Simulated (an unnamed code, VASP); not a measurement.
One calculation of MoS, two programs

INCAR

```
ALGO = Normal ; EDIFF = 1E-6
ENCUT = 520 ; GGA = PE
ISIF = 2 ; ISMEAR = 0
ISPIN = 2 ; LASPH = T
LCHARG = T ; LELF = T
LMAXMIX = 4 ; LORBIT = 11
LREAL = F ; LVHAR = T
LWAVE = F ; MAGMOM = 3.5 0
NBANDS = 21 ; NELM = 150
PREC = Accurate ; SIGMA = 0.1
```

KPOINTS

```
k-points
0
Gamma
  14 14 14
```

File POSCAR:

```
MoS
1.0
    3.0055916534      0.0000000000      0.0000000000
    0.0000000000      3.0055916534      0.0000000000
    0.0000000000      0.0000000000      3.0055916534
Mo S
1 1
Direct
    0.0000000000      0.0000000000      0.0000000000
    0.5000000000      0.5000000000      0.5000000000
```

Input for the unnamed code:

```yaml
crystal:
  lattice:
    - [3.0055916534, 0.0, 0.0]
    - [0.0, 3.0055916534, 0.0]
    - [0.0, 0.0, 3.0055916534]
  atoms:
    - { symbol: Mo, position: [0.0, 0.0, 0.0], spin: 3.5 }
    - { symbol: S, position: [0.5, 0.5, 0.5] }
basis:
  ecutwfc: 420
kpoints:
  mp_grid: { grid: [14, 14, 14] }
hamiltonian:
  xc: pbe
scf:
  occupations: { method: gaussian, width: 0.1 }
  lower_state_search: "off"
output:
  forces: true
  stress: true
  eigenvalues: true
  populations: true
magnetization:
  spin_polarized: true
```

Alike in both runs: task single point; functional PBE; k mesh 14 × 14 × 14; occupations gaussian, width 0.1 eV; collinear spin.

|  | VASP | unnamed code |
| --- | --- | --- |
| version | VASP 6.6.1 | unnamed code |
| potentials or method | VASP PAW PBE potentials, release 64 (Mo_sv, S) | scalar-relativistic, plane waves, PAW |
| plane-wave cutoff (eV) | 520 | 420 |
| valence electrons in the cell | 20 | 20 |

VASP gave:

| Item | Value |
| --- | --- |
| gap on the k mesh at the Fermi level (eV) | none |
| pressure (GPa) | 0.2 |
| net moment per atom (μB) | 0.00 |

Question: Estimate the unnamed code's values.

Answer: gap on the k mesh at the Fermi level (eV): none; pressure (GPa): 0.0; net moment per atom (μB): 0.00.

A gap of «none» marks a metal or a gap that the smearing closes. The unnamed code's warnings: seeded moment not kept.

Run times:

- unnamed code: 4 s of wall time on 1 thread of an AMD EPYC 9R45 (Zen 5), started by `dft run input.yaml --threads 1 --pin off --max-ram 2560MiB --backend cpu --events-out ev --progress --plain --runs-dir out`.

Each run was timed once on a shared host, so it is rough. A run may also have computed things that aren't shown. The unnamed code was a development build.
